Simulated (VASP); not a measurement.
# KOs3 (I4/mmm) in VASP: relaxation of cell and atoms with PBE

Aim: the relaxation of cell and atoms of KOs3 with PBE.

Everything below comes from runs of VASP 6.6.1. Logs are shortened: lines on timing, memory, paths and dates and some standing lists are left out, and cuts for length are marked.

## 1. The cell of the first run

Symmetry: I4/mmm, No. 139, tetragonal system. The conventional cell has a = 4.099 Å, b = 4.099 Å, c = 9.156 Å, α = 90.00°, β = 90.00°, γ = 90.00°. Within 3.8 Å of K (site symmetry 4/mmm) lie 12 Os at 2.90 to 3.07 Å. Os (site symmetry 4/mmm) has 4 K at 2.90 Å and 8 Os at 3.07 Å within 3.8 Å. Os (site symmetry -4m2) has 8 Os at 2.90 to 3.07 Å and 4 K at 3.07 Å within 3.8 Å.

## 2. Relaxation of cell and atoms, PBE

The input, INCAR:

```
SYSTEM = KOs3
PREC     = Accurate       ! precision mode
ENCUT    = 600            ! plane-wave cutoff, eV
EDIFF    = 1E-7           ! SCF threshold, eV
ISMEAR   = 0              ! smearing method
SIGMA    = 0.1            ! smearing width, eV
LREAL    = .False.        ! projectors in reciprocal space
LASPH    = .True.         ! aspherical terms in the spheres
NELM     = 80             ! most SCF steps
ALGO     = Fast           ! electronic algorithm
ISIF     = 3              ! what is computed and relaxed
LWAVE    = .False.        ! write WAVECAR
LCHARG   = .False.        ! write CHGCAR
GGA      = PE             ! functional
IBRION   = 2              ! ionic algorithm
NSW      = 90             ! ionic steps
EDIFFG   = -0.04          ! ionic threshold
```

The input, KPOINTS:

```
regular mesh
0
Gamma
  6 6 6
  0 0 0
```

The input, POSCAR:

```
KOs3
1.0
   -2.0493782475      2.0493782475      4.5778319295
    2.0493782475     -2.0493782475      4.5778319295
    2.0493782475      2.0493782475     -4.5778319295
K Os
1 3
Direct
    0.0000000000      0.0000000000      0.0000000000
    0.5000000000      0.5000000000      0.0000000000
    0.2500000000      0.7500000000      0.5000000000
    0.7500000000      0.2500000000      0.5000000000
```

Potentials or basis: VASP PAW PBE potentials, release 64 (K_sv, Os).

Run with:

```
$ cat potpaw_PBE.64/K_sv/POTCAR potpaw_PBE.64/Os/POTCAR > POTCAR
$ mpirun -np 1 vasp_std > vasp.out
```

OUTCAR:

```text
SYSTEM = KOs3
   PREC = Accurate
   ENCUT = 600
   EDIFF = 1E-7
   ISMEAR = 0
   LREAL = .False.
   LASPH = .True.
   NELM = 80
   ISIF = 3
   GGA = PE
   IBRION = 2
   NSW = 90
   EDIFFG = -0.04

 ion  position               nearest neighbor table
   1  0.000  0.000  0.000-   2 2.90   2 2.90   2 2.90   2 2.90   4 3.07   3 3.07   4 3.07   3 3.07
                             4 3.07   4 3.07   3 3.07   3 3.07
   2  0.500  0.500  0.000-   1 2.90   1 2.90   1 2.90   1 2.90   4 3.07   3 3.07   4 3.07   4 3.07
                             3 3.07   3 3.07   4 3.07   3 3.07
   3  0.250  0.750  0.500-   4 2.90   4 2.90   4 2.90   4 2.90   2 3.07   1 3.07   2 3.07   2 3.07
                             1 3.07   1 3.07   2 3.07   1 3.07
   4  0.750  0.250  0.500-   3 2.90   3 2.90   3 2.90   3 2.90   2 3.07   1 3.07   2 3.07   1 3.07
                             2 3.07   2 3.07   1 3.07   1 3.07

  LATTYP: Found a body centered tetragonal cell.
 ALAT       =     4.0987564950
 C/A-ratio  =     2.2337662338

  Lattice vectors:

 A1 = (  -2.0493782475,   2.0493782475,   4.5778319295)
 A2 = (   2.0493782475,  -2.0493782475,   4.5778319295)
 A3 = (   2.0493782475,   2.0493782475,  -4.5778319295)

Analysis of symmetry for initial positions (statically):
=====================================================================
 Subroutine PRICEL returns:
 Original cell was already a primitive cell.

 Routine SETGRP: Setting up the symmetry group for a
 body centered tetragonal supercell.

 Subroutine GETGRP returns: Found 16 space group operations
 (whereof 16 operations were pure point group operations)
 out of a pool of 16 trial point group operations.

The static configuration has the point symmetry D_4h.

Analysis of symmetry for dynamics (positions and initial velocities):
=====================================================================
 Subroutine PRICEL returns:
 Original cell was already a primitive cell.

 Routine SETGRP: Setting up the symmetry group for a
 body centered tetragonal supercell.

 Subroutine GETGRP returns: Found 16 space group operations
 (whereof 16 operations were pure point group operations)
 out of a pool of 16 trial point group operations.

The dynamic configuration has the point symmetry D_4h.

 Subroutine INISYM returns: Found 16 space group operations
 (whereof 16 operations are pure point group operations),
 and found     1 'primitive' translations

----------------------------------------------------------------------------------------

                                     Primitive cell

  volume of cell :      76.9067

  direct lattice vectors                    reciprocal lattice vectors
    -2.049378247  2.049378247  4.577831930     0.000000000  0.243976436  0.109222009
     2.049378247 -2.049378247  4.577831930     0.243976436  0.000000000  0.109222009
     2.049378247  2.049378247 -4.577831930     0.243976436  0.243976436  0.000000000

  length of vectors
     5.418159058  5.418159058  5.418159058     0.267308714  0.267308714  0.345034784

  position of ions in fractional coordinates (direct lattice)
     0.000000000  0.000000000  0.000000000
     0.500000000  0.500000000  0.000000000
     0.250000000  0.750000000  0.500000000
     0.750000000  0.250000000  0.500000000

  ion indices of the primitive-cell ions
   primitive index   ion index
                 1           1
                 2           2
                 3           3
                 4           4

----------------------------------------------------------------------------------------

 KPOINTS: regular mesh

Automatic generation of k-mesh.
 Grid dimensions read from file:
 generate k-points for:    6    6    6

 Generating k-lattice:

  Cartesian coordinates                     Fractional coordinates (reciprocal lattice)
     0.000000000  0.040662739  0.018203668     0.166666667  0.000000000 -0.000000000
     0.040662739  0.000000000  0.018203668     0.000000000  0.166666667 -0.000000000
     0.040662739  0.040662739  0.000000000     0.000000000  0.000000000  0.166666667

  Length of vectors
     0.044551452  0.044551452  0.057505797

  Shift w.r.t. Gamma in fractional coordinates (k-lattice)
     0.000000000  0.000000000  0.000000000

 Subroutine IBZKPT returns following result:
 ===========================================

 Found     30 irreducible k-points:

 Following reciprocal coordinates:
            Coordinates               Weight
  0.000000  0.000000  0.000000      1.000000
  0.166667  0.000000 -0.000000      8.000000
  0.333333 -0.000000  0.000000      8.000000
  0.500000  0.000000 -0.000000      4.000000
  0.166667  0.166667  0.000000      8.000000
  0.333333  0.166667  0.000000     16.000000
[... 16 lines left out ...]
 -0.333333 -0.333333  0.166667      8.000000
 -0.166667 -0.333333  0.166667      8.000000
 [... further k-points ...]
   k-points           NKPTS =     30   k-points in BZ     NKDIM =     30   number of bands    NBANDS=     20
   number of dos      NEDOS =    301   number of ions     NIONS =      4
   total plane-waves  NPLWV = 110592
   dimension x,y,z NGX =    48 NGY =   48 NGZ =   48
   dimension x,y,z NGXF=    96 NGYF=   96 NGZF=   96
   ions per type =               1   3
   NGX,Y,Z   is equivalent  to a cutoff of  14.73, 14.73, 14.73 a.u.
   NGXF,Y,Z  is equivalent  to a cutoff of  29.46, 29.46, 29.46 a.u.
 SYSTEM =  KOs3
   PREC   = accura    normal or accurate (medium, high low for compatibility)
   ISTART =      0    job   : 0-new  1-cont  2-samecut
   ICHARG =      2    charge: 1-file 2-atom 10-const
   ISPIN  =      1    spin polarized calculation?
   LNONCOLLINEAR =      F non collinear calculations
   LSORBIT =      F    spin-orbit coupling
   LASPH  =      T    aspherical Exc in radial PAW
   ENCUT  =  600.0 eV  44.10 Ry    6.64 a.u.  10.82 10.82 10.82*2*pi/ulx,y,z
   NELM   =     80;   NELMIN=  2; NELMDL= -5     # of ELM steps
   EDIFF  = 0.1E-06   stopping-criterion for ELM
   LREAL  =      F    real-space projection
   EDIFFG = -.4E-01   stopping-criterion for IOM
   NSW    =     90    number of steps for IOM
   IBRION =      2    ionic relax: 0-MD 1-quasi-New 2-CG
   NFREE  =      1    steps in history (QN), initial steepest desc. (CG)
   ISIF   =      3    stress and relaxation
   ISYM   =      2    0-nonsym 1-usesym 2-fastsym
   POTIM  = 0.5000    time-step for ionic-motion
   TEBEG  =    0.0;   TEEND  =   0.0 temperature during run
   PSTRESS=    0.0 pullay stress
   NELECT =      33.0000    total number of electrons
   NUPDOWN=      -1.0000    fix difference up-down
   EMIN   =  10.00;   EMAX   =-10.00  energy-range for DOS
   EFERMI =   0.00;   METHOD = LEGACY
   ISMEAR =     0;   SIGMA  =   0.10  broadening in eV -4-tet -1-fermi 0-gaus
   EFERMI_NEDOS =   21; number of points for ismear=-14 and -15
   IALGO  =     68    algorithm
   IMIX   =      4    mixing-type and parameters
     AMIX     =   0.40;   BMIX     =  1.00
     AMIX_MAG =   1.60;   BMIX_MAG =  1.00
  volume/ion in A,a.u.               =      19.23       129.75
  Fermi-wavevector in a.u.,A,eV,Ry     =   1.234785  2.333406 20.744731  1.524695
  Thomas-Fermi vector in A             =   2.369461
   LORBIT       =      0    0 simple, 1 ext, 2 COOP (PROOUT), +10 PAW based schemes
   GGA     = PE    functional components
   LHFCALC =     F    Hartree Fock is set to
   AEXX    =    0.0000 exact exchange contribution
   IVDW    =     0    specifies the selected vdW correction
   LEPSILON=     F    determine dielectric tensor
   LRPA    =     F    only Hartree local field effects (RPA)
 conjugate gradient relaxation of ions
 non-spin polarized calculation
 RMM-DIIS sequential band-by-band and
 Gauss-broadening in eV      SIGMA  =   0.10
  energy-cutoff  :      600.00
  volume of cell :       76.91
 maximum number of plane-waves:      2588
 NGX is ok and might be reduce to    48

--------------------------------------- Ionic step        1  -------------------------------------------

 number of electron      33.0000000 magnetization

 Free energy of the ion-electron system (eV)
  ---------------------------------------------------
  ext. energy  EPLUGINS =         0.00000000
  ---------------------------------------------------
  free energy    TOTEN  =       -26.18095175 eV

  energy without entropy =      -26.13545103  energy(sigma->0) =      -26.15820139

------------------------ aborting loop because EDIFF is reached ----------------------------------------

  FORCE on cell =-STRESS in cart. coord.  units (eV):
  Direction    XX          YY          ZZ          XY          YZ          ZX
  --------------------------------------------------------------------------------------
  -------------------------------------------------------------------------------------
  Total       -6.8189381     -6.8189381    -11.1196560      0.0000000     -0.0000000      0.0000000
  in kB     -142.0571998   -142.0571998   -231.6529614      0.0000000     -0.0000000      0.0000000
  external PRESSURE =    -171.9224536 kB  Pullay stress =       0.0000000 kB
[... 95 lines left out ...]
  FREE ENERGIE OF THE ION-ELECTRON SYSTEM (eV)
  ---------------------------------------------------
  free  energy   TOTEN  =       -26.8866908943 eV

  energy  without entropy=      -26.8504276800  energy(sigma->0) =      -26.86855929

[... ionic steps 4 to 13 ...]

--------------------------------------- Ionic step       14  -------------------------------------------

 number of electron      33.0000001 magnetization

------------------------ aborting loop because EDIFF is reached ----------------------------------------

  FORCE on cell =-STRESS in cart. coord.  units (eV):
  Direction    XX          YY          ZZ          XY          YZ          ZX
  --------------------------------------------------------------------------------------
  -------------------------------------------------------------------------------------
  Total        0.2799433      0.2799433      0.5257747      0.0000000     -0.0000000      0.0000000
  in kB        6.9265646      6.9265646     13.0091089      0.0000000     -0.0000000      0.0000000
  external PRESSURE =       8.9540793 kB  Pullay stress =       0.0000000 kB
[... 61 lines left out ...]
  energy  without entropy=      -27.8116564172  energy(sigma->0) =      -27.82896721

--------------------------------------- Ionic step       16  -------------------------------------------

 number of electron      33.0000001 magnetization

 Free energy of the ion-electron system (eV)
  ---------------------------------------------------
  ext. energy  EPLUGINS =         0.00000000
  ---------------------------------------------------
  free energy    TOTEN  =       -27.84669282 eV

  energy without entropy =      -27.81193515  energy(sigma->0) =      -27.82931398

 E-fermi :   6.6089     XC(G=0): -12.6541

 val. band max:        6.6070976575   @ k =   0.5000   0.0000  -0.0000
 cond. band min:       6.6393956587   @ k =   0.3333  -0.0000   0.0000
 fundamental gap:      0.0322980012
 Fermi energy:         6.6089353703

 k-point     1 :       0.0000    0.0000    0.0000
  band No.  band energies     occupation
      1     -23.0051      2.00000
      2      -6.9995      2.00000
      3      -6.9993      2.00000
      4      -6.9993      2.00000
      5      -1.3950      2.00000
      6       1.3358      2.00000
[... 12 lines left out ...]
     19       7.3521      0.00000
[... 513 lines left out ...]
      4      -6.9772      2.00000
      5       0.2837      2.00000
      6       2.0201      2.00000
[... 12 lines left out ...]
     19       7.3094      0.00000
     20       7.4294      0.00000

 [... further k-points ...]
[... 5 lines left out ...]
  --------------------------------------------------------------------------------------
  -------------------------------------------------------------------------------------
  Total        0.0764063      0.0764063      0.0821308      0.0000000      0.0000000      0.0000000
  in kB        1.8837543      1.8837543      2.0248863      0.0000000      0.0000000      0.0000000
  external PRESSURE =       1.9307983 kB  Pullay stress =       0.0000000 kB
[... 19 lines left out ...]
  FREE ENERGIE OF THE ION-ELECTRON SYSTEM (eV)
  ---------------------------------------------------
  free  energy   TOTEN  =       -27.8466928158 eV

  energy  without entropy=      -27.8119351478  energy(sigma->0) =      -27.82931398

 reached required accuracy - stopping structural energy minimisation
```

Run time: 26 min. Hardware: 1 thread of Intel Xeon 6975P-C (Granite Rapids), shared host; peak memory 0.4 GiB.

What came out:

| Item | Value |
| --- | --- |
| Free energy | -27.8467 eV |
| Relaxed volume | 16.25 Å³/atom |
| Relaxed cell | a = 4.513 Å, b = 4.513 Å, c = 4.513 Å, α = 120.02°, β = 120.02°, γ = 89.97° |
| Space group after relaxing (to 0.1 Å) | Fm-3m (No. 225) |
| Pressure after relaxing | 0.2 GPa |
| Band gap on the k mesh | zero (an odd number of electrons rules out a gap without spin polarisation) |

Final structure:
```
K Os
1.0
    -2.25601    2.25601    3.19207
     2.25601   -2.25601    3.19207
     2.25601    2.25601   -3.19207
K Os
1 3
Cartesian
  0.0000 0.0000 0.0000
  0.0000 0.0000 3.1921
  2.2560 0.0000 1.5960
  0.0000 2.2560 1.5960
```

Caveat: the volume moved by over 15 % at a fixed basis, so the end points are rough; spin-orbit coupling is left out, which moves the levels of the heavy elements.

The gap in the log of VASP goes by the Fermi energy; the results here count the filled bands.